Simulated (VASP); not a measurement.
# TiB (R3m) in VASP: relaxation of cell and atoms with PBEsol

Aim: the relaxation of cell and atoms of TiB with PBEsol.

All numbers are computed with VASP 6.6.1; they aren't measurements. Logs are shortened: lines on timing, memory, paths and dates and some standing lists are left out, and cuts for length are marked.

## 1. The cell of the first run

Symmetry: R3m, No. 160, trigonal system. The conventional cell has a = 3.830 Å, b = 3.830 Å, c = 6.620 Å, α = 90.00°, β = 90.00°, γ = 120.00°. Ti (site symmetry 3m) has 4 B at 1.65 to 2.28 Å within 2.3 Å. B (site symmetry 3m) has 4 Ti at 1.65 to 2.28 Å within 2.3 Å.

## 2. Relaxation of cell and atoms, PBEsol

INCAR reads:

```
ALGO = Normal ; EDIFF = 1E-6
EDIFFG = -0.01 ; ENCUT = 600
GGA = PS ; IBRION = 2
ISIF = 3 ; ISMEAR = 0
LASPH = True ; LCHARG = False
LREAL = False ; LWAVE = False
NELM = 60 ; NSW = 65
PREC = Accurate ; SIGMA = 0.1
```

KPOINTS reads:

```
k-points
0
Gamma
  12 12 7
```

POSCAR reads:

```
TiB
1.0
    3.8296272382      0.0000000000      0.0000000000
   -1.9148136191      3.3165544753      0.0000000000
    0.0000000000      0.0000000000      6.6195627010
Ti B
3 3
Direct
    0.0000000000      0.0000000000      0.0000000000
    0.3333333333      0.6666666667      0.3333333333
    0.6666666667      0.3333333333      0.6666666667
    0.0000000000      0.0000000000      0.2500000000
    0.3333333333      0.6666666667      0.5833333333
    0.6666666667      0.3333333333      0.9166666667
```

Potentials or basis: VASP PAW PBE potentials, release 64 (Ti_sv, B).

Started as:

```bash
> cat potpaw_PBE.64/Ti_sv/POTCAR potpaw_PBE.64/B/POTCAR > POTCAR
> mpirun -np 1 vasp_std > vasp.out
```

OUTCAR:

```text
EDIFF = 1E-6
   EDIFFG = -0.01
   ENCUT = 600
   GGA = PS
   IBRION = 2
   ISIF = 3
   ISMEAR = 0
   LASPH = True
   LREAL = False
   NELM = 60
   NSW = 65
   PREC = Accurate

 ion  position               nearest neighbor table
   1  0.000  0.000  0.000-   4 1.65   6 2.28   6 2.28   6 2.28
   2  0.333  0.667  0.333-   5 1.65   4 2.28   4 2.28   4 2.28
   3  0.667  0.333  0.667-   6 1.65   5 2.28   5 2.28   5 2.28
   4  0.000  0.000  0.250-   1 1.65   2 2.28   2 2.28   2 2.28
   5  0.333  0.667  0.583-   2 1.65   3 2.28   3 2.28   3 2.28
   6  0.667  0.333  0.917-   3 1.65   1 2.28   1 2.28   1 2.28

  LATTYP: Found a hexagonal cell.
 ALAT       =     3.8296272382
 C/A-ratio  =     1.7285135835

  Lattice vectors:

 A1 = (   3.8296272382,   0.0000000000,   0.0000000000)
 A2 = (  -1.9148136191,   3.3165544753,   0.0000000000)
 A3 = (   0.0000000000,   0.0000000000,   6.6195627010)

Analysis of symmetry for initial positions (statically):
=====================================================================
 Subroutine PRICEL returns following result:

  LATTYP: Found a trigonal (rhomboedric) cell.
 ALAT       =     3.1236862961
 COS(alpha) =     0.2484667730

  Lattice vectors:

 A1 = (   1.9148136189,  -1.1055181583,   2.2065209001)
 A2 = (  -0.0000000002,   2.2110363170,   2.2065209001)
 A3 = (  -1.9148136187,  -1.1055181587,   2.2065209008)

   3 primitive cells build up your supercell.

 Routine SETGRP: Setting up the symmetry group for a
 hexagonal supercell.

 Subroutine GETGRP returns: Found  6 space group operations
 (whereof  6 operations were pure point group operations)
 out of a pool of 24 trial point group operations.

The static configuration has the point symmetry C_3v.

Analysis of symmetry for dynamics (positions and initial velocities):
=====================================================================
 Subroutine PRICEL returns following result:

  LATTYP: Found a trigonal (rhomboedric) cell.
 ALAT       =     3.1236862961
 COS(alpha) =     0.2484667730

  Lattice vectors:

 A1 = (   1.9148136189,  -1.1055181583,   2.2065209001)
 A2 = (  -0.0000000002,   2.2110363170,   2.2065209001)
 A3 = (  -1.9148136187,  -1.1055181587,   2.2065209008)

   3 primitive cells build up your supercell.

 Routine SETGRP: Setting up the symmetry group for a
 hexagonal supercell.

 Subroutine GETGRP returns: Found  6 space group operations
 (whereof  6 operations were pure point group operations)
 out of a pool of 24 trial point group operations.

The dynamic configuration has the point symmetry C_3v.

 Subroutine INISYM returns: Found  6 space group operations
 (whereof  6 operations are pure point group operations),
 and found     3 'primitive' translations

----------------------------------------------------------------------------------------

                                     Primitive cell

  volume of cell :      28.0254

  direct lattice vectors                    reciprocal lattice vectors
     1.914813619 -1.105518158  2.206520900     0.261122020 -0.150758868  0.151067381
    -0.000000000  2.211036317  2.206520900    -0.000000000  0.301517737  0.151067381
    -1.914813619 -1.105518159  2.206520901    -0.261122020 -0.150758868  0.151067381

  length of vectors
     3.123686296  3.123686296  3.123686297     0.337245162  0.337245162  0.337245162

  position of ions in fractional coordinates (direct lattice)
     0.000000000  0.000000000  0.000000000
     0.250000000  0.250000000  0.250000000

  ion indices of the primitive-cell ions
   primitive index   ion index
                 1           1
                 2           4

----------------------------------------------------------------------------------------

 KPOINTS: k-points

Automatic generation of k-mesh.
 Grid dimensions read from file:
 generate k-points for:   12   12    7

 Generating k-lattice:

  Cartesian coordinates                     Fractional coordinates (reciprocal lattice)
     0.021760168  0.012563239  0.000000000     0.083333333  0.000000000  0.000000000
     0.000000000  0.025126478  0.000000000     0.000000000  0.083333333  0.000000000
     0.000000000  0.000000000  0.021581054     0.000000000  0.000000000  0.142857143

  Length of vectors
     0.025126478  0.025126478  0.021581054

  Shift w.r.t. Gamma in fractional coordinates (k-lattice)
     0.000000000  0.000000000  0.000000000

 Subroutine IBZKPT returns following result:
 ===========================================

 Found    112 irreducible k-points:

 Following reciprocal coordinates:
            Coordinates               Weight
  0.000000  0.000000  0.000000      1.000000
  0.083333 -0.000000  0.000000      6.000000
  0.166667  0.000000  0.000000      6.000000
  0.250000  0.000000  0.000000      6.000000
  0.333333 -0.000000  0.000000      6.000000
  0.416667  0.000000  0.000000      6.000000
[... 16 lines left out ...]
  0.166667  0.000000  0.142857      6.000000
  0.000000  0.166667  0.142857      6.000000
 [... further k-points ...]
   k-points           NKPTS =    112   k-points in BZ     NKDIM =    112   number of bands    NBANDS=     27
   number of dos      NEDOS =    301   number of ions     NIONS =      6
   total plane-waves  NPLWV =  55296
   dimension x,y,z NGX =    32 NGY =   32 NGZ =   54
   dimension x,y,z NGXF=    64 NGYF=   64 NGZF=  108
   ions per type =               3   3
   NGX,Y,Z   is equivalent  to a cutoff of  13.89, 13.89, 13.56 a.u.
   NGXF,Y,Z  is equivalent  to a cutoff of  27.78, 27.78, 27.12 a.u.
 SYSTEM =  unknown system
   PREC   = accura    normal or accurate (medium, high low for compatibility)
   ISTART =      0    job   : 0-new  1-cont  2-samecut
   ICHARG =      2    charge: 1-file 2-atom 10-const
   ISPIN  =      1    spin polarized calculation?
   LNONCOLLINEAR =      F non collinear calculations
   LSORBIT =      F    spin-orbit coupling
   LASPH  =      T    aspherical Exc in radial PAW
   ENCUT  =  600.0 eV  44.10 Ry    6.64 a.u.   7.65  7.65 13.22*2*pi/ulx,y,z
   NELM   =     60;   NELMIN=  2; NELMDL= -5     # of ELM steps
   EDIFF  = 0.1E-05   stopping-criterion for ELM
   LREAL  =      F    real-space projection
   EDIFFG = -.1E-01   stopping-criterion for IOM
   NSW    =     65    number of steps for IOM
   IBRION =      2    ionic relax: 0-MD 1-quasi-New 2-CG
   NFREE  =      1    steps in history (QN), initial steepest desc. (CG)
   ISIF   =      3    stress and relaxation
   ISYM   =      2    0-nonsym 1-usesym 2-fastsym
   POTIM  = 0.5000    time-step for ionic-motion
   TEBEG  =    0.0;   TEEND  =   0.0 temperature during run
   PSTRESS=    0.0 pullay stress
   NELECT =      45.0000    total number of electrons
   NUPDOWN=      -1.0000    fix difference up-down
   EMIN   =  10.00;   EMAX   =-10.00  energy-range for DOS
   EFERMI =   0.00;   METHOD = LEGACY
   ISMEAR =     0;   SIGMA  =   0.10  broadening in eV -4-tet -1-fermi 0-gaus
   EFERMI_NEDOS =   21; number of points for ismear=-14 and -15
   IALGO  =     38    algorithm
   IMIX   =      4    mixing-type and parameters
     AMIX     =   0.40;   BMIX     =  1.00
     AMIX_MAG =   1.60;   BMIX_MAG =  1.00
  volume/ion in A,a.u.               =      14.01        94.56
  Fermi-wavevector in a.u.,A,eV,Ry     =   1.329193  2.511810 24.038145  1.766754
  Thomas-Fermi vector in A             =   2.458374
   LORBIT       =      0    0 simple, 1 ext, 2 COOP (PROOUT), +10 PAW based schemes
   GGA     = PS    functional components
   LHFCALC =     F    Hartree Fock is set to
   AEXX    =    0.0000 exact exchange contribution
   IVDW    =     0    specifies the selected vdW correction
   LEPSILON=     F    determine dielectric tensor
   LRPA    =     F    only Hartree local field effects (RPA)
 conjugate gradient relaxation of ions
 non-spin polarized calculation
 Gauss-broadening in eV      SIGMA  =   0.10
  energy-cutoff  :      600.00
  volume of cell :       84.08
 maximum number of plane-waves:      2835
 NGX is ok and might be reduce to    32
   NGX = 15   NGY = 15   NGZ = 27

--------------------------------------- Ionic step        1  -------------------------------------------

 number of electron      44.9999998 magnetization

 Free energy of the ion-electron system (eV)
  ---------------------------------------------------
  ext. energy  EPLUGINS =         0.00000000
  ---------------------------------------------------
  free energy    TOTEN  =       -37.21074440 eV

  energy without entropy =      -37.17514925  energy(sigma->0) =      -37.19294683

------------------------ aborting loop because EDIFF is reached ----------------------------------------

  FORCE on cell =-STRESS in cart. coord.  units (eV):
  Direction    XX          YY          ZZ          XY          YZ          ZX
  --------------------------------------------------------------------------------------
  -------------------------------------------------------------------------------------
  Total       -2.3841631     -2.3841631     38.4238166      0.0000000     -0.0000000      0.0000000
  in kB      -45.4332298    -45.4332298    732.2141964      0.0000000     -0.0000000      0.0000000
  external PRESSURE =     213.7825789 kB  Pullay stress =       0.0000000 kB
[... 101 lines left out ...]
  FREE ENERGIE OF THE ION-ELECTRON SYSTEM (eV)
  ---------------------------------------------------
  free  energy   TOTEN  =       -40.8385035315 eV

  energy  without entropy=      -40.8002863634  energy(sigma->0) =      -40.81939495

 E-fermi :  10.1591     XC(G=0): -13.0505

 val. band max:       10.1589215062   @ k =   0.2500   0.2500   0.4286
 cond. band min:      10.1621296872   @ k =   0.0000   0.2500   0.1429
 fundamental gap:      0.0032081810
 Fermi energy:        10.1590932204

 k-point     1 :       0.0000    0.0000    0.0000
  band No.  band energies     occupation
      1     -45.6740      2.00000
      2     -45.4328      2.00000
      3     -45.4328      2.00000
      4     -22.1346      2.00000
      5     -22.1346      2.00000
      6     -22.1063      2.00000
[... 709 lines left out ...]
     26      12.4176      0.00000
     27      13.4015      0.00000

 [... further k-points ...]

[... ionic steps 4 to 48 ...]

--------------------------------------- Ionic step       49  -------------------------------------------

 number of electron      44.9999994 magnetization

------------------------ aborting loop because EDIFF is reached ----------------------------------------

  FORCE on cell =-STRESS in cart. coord.  units (eV):
  Direction    XX          YY          ZZ          XY          YZ          ZX
  --------------------------------------------------------------------------------------
  -------------------------------------------------------------------------------------
  Total       -0.0565123     -0.0565123      0.0024703      0.0000000     -0.0000000      0.0000000
  in kB       -1.3327434     -1.3327434      0.0582584      0.0000000     -0.0000000      0.0000000
  external PRESSURE =      -0.8690762 kB  Pullay stress =       0.0000000 kB
[... 65 lines left out ...]
  energy  without entropy=      -48.1838175806  energy(sigma->0) =      -48.19237576

--------------------------------------- Ionic step       51  -------------------------------------------

 number of electron      44.9999993 magnetization

 Free energy of the ion-electron system (eV)
  ---------------------------------------------------
  ext. energy  EPLUGINS =         0.00000000
  ---------------------------------------------------
  free energy    TOTEN  =       -48.20095460 eV

  energy without entropy =      -48.18381988  energy(sigma->0) =      -48.19238724

 E-fermi :   7.3351     XC(G=0): -12.1774

 val. band max:        7.3289842486   @ k =   0.1667   0.0833   0.0000
 cond. band min:       7.3398830179   @ k =   0.2500   0.0000   0.0000
 fundamental gap:      0.0108987693
 Fermi energy:         7.3350518899

 k-point     1 :       0.0000    0.0000    0.0000
  band No.  band energies     occupation
      1     -48.1309      2.00000
      2     -48.0957      2.00000
      3     -48.0957      2.00000
      4     -24.6037      2.00000
      5     -24.6037      2.00000
      6     -24.3710      2.00000
[... 709 lines left out ...]
     26       9.3882      0.00000
     27       9.4178      0.00000

 [... further k-points ...]

------------------------ aborting loop because EDIFF is reached ----------------------------------------

  FORCE on cell =-STRESS in cart. coord.  units (eV):
  Direction    XX          YY          ZZ          XY          YZ          ZX
  --------------------------------------------------------------------------------------
  -------------------------------------------------------------------------------------
  Total       -0.0257770     -0.0257770     -0.0434466      0.0000000      0.0000000     -0.0000000
  in kB       -0.6082767     -0.6082767     -1.0252350      0.0000000      0.0000000     -0.0000000
  external PRESSURE =      -0.7472628 kB  Pullay stress =       0.0000000 kB
[... 21 lines left out ...]
  FREE ENERGIE OF THE ION-ELECTRON SYSTEM (eV)
  ---------------------------------------------------
  free  energy   TOTEN  =       -48.2009545976 eV

  energy  without entropy=      -48.1838198820  energy(sigma->0) =      -48.19238724

 reached required accuracy - stopping structural energy minimisation
```

It took 1.6 h on 1 thread of Intel Xeon 6975P-C (Granite Rapids), shared host; peak memory 0.46 GiB.

Results:

- Free energy: -48.2010 eV
- Relaxed volume: 11.32 Å³/atom
- Relaxed cell: a = 3.173 Å, b = 3.173 Å, c = 7.785 Å, α = 90.00°, β = 90.00°, γ = 120.00°
- Space group after relaxing (to 0.1 Å): Fm-3m (No. 225)
- Energy gained by relaxing: 1831.7 meV/atom
- Ionic steps: 51
- Pressure after relaxing: -0.1 GPa
- Largest force after relaxing: 0.004 eV/Å
- Band gap on the k mesh: zero (an odd number of electrons rules out a gap without spin polarisation)

Forces on the atoms (eV/Å):
```
Ti   0.000  0.000 -0.004
Ti   0.000  0.000 -0.004
Ti   0.000  0.000 -0.004
B    0.000  0.000  0.004
B    0.000  0.000  0.004
B    0.000  0.000  0.004
```

The path:
| step | energy change (eV) | largest force (eV/Å) | pressure (GPa) | volume (Å³) |
| --- | --- | --- | --- | --- |
| 1 | 0.0000 | 9.3933 | 21.38 | 84.08 |
| 3 | -3.6278 | 0.9871 | -18.44 | 104.71 |
| 5 | -4.8864 | 0.3730 | -13.86 | 94.02 |
| 7 | -5.2547 | 0.8155 | -10.16 | 90.60 |
| 9 | -6.1297 | 1.4438 | -2.24 | 81.39 |
| 11 | -6.9950 | 2.5967 | 25.29 | 65.10 |
| 13 | -7.9425 | 2.1974 | 40.53 | 57.02 |
| 15 | -9.7718 | 0.3107 | -4.49 | 66.52 |
| 17 | -9.8543 | 0.2728 | -2.50 | 65.98 |
| 19 | -10.2256 | 0.2017 | 12.23 | 62.74 |
| 21 | -10.4099 | 0.4589 | 6.30 | 65.03 |
| 23 | -10.4538 | 0.4804 | 2.87 | 66.28 |
| 25 | -10.5223 | 0.2113 | -1.77 | 67.74 |
| 27 | -10.5603 | 0.0386 | 1.33 | 66.67 |
| 29 | -10.5952 | 0.2085 | -2.27 | 68.29 |
| 31 | -10.6021 | 0.2998 | -3.33 | 68.86 |
| 33 | -10.6507 | 0.4941 | -2.92 | 68.97 |
| 35 | -10.5880 | 1.6067 | 0.79 | 68.37 |
| 37 | -10.7384 | 0.9737 | -1.57 | 68.81 |
| 39 | -10.7884 | 0.9543 | 1.71 | 67.52 |
| 41 | -10.8871 | 0.8078 | -0.23 | 68.18 |
| 43 | -10.9878 | 0.0096 | -0.67 | 68.14 |
| 45 | -10.9886 | 0.0120 | -0.19 | 67.96 |
| 47 | -10.9894 | 0.0088 | 0.23 | 67.81 |
| 49 | -10.9901 | 0.0168 | -0.09 | 67.94 |
| 51 | -10.9902 | 0.0036 | -0.07 | 67.90 |

Final structure:
```
Ti B
1.0
     3.17342    0.00000    0.00000
    -1.58671    2.74826    0.00000
     0.00000    0.00000    7.78496
Ti B
3 3
Direct
  0.00000 0.00000 0.87502
  0.33333 0.66667 0.20836
  0.66667 0.33333 0.54169
  0.00000 0.00000 0.37498
  0.33333 0.66667 0.70831
  0.66667 0.33333 0.04164
```

Levels at points of the mesh, in eV from the Fermi level:
```
           k point  band 21  band 22  band 23  band 24  band 25  band 26
(0.00, 0.00, 0.00)    -0.55     1.44     1.45     1.45     2.37     2.37
(0.50, 0.00, 0.00)    -0.70    -0.59    -0.59     2.22     2.23     3.12
```

Caveat: the volume moved by over 15 % at a fixed basis, so the end points are rough; the PAW data sets were made with another functional, which shifts forces and pressure a little.
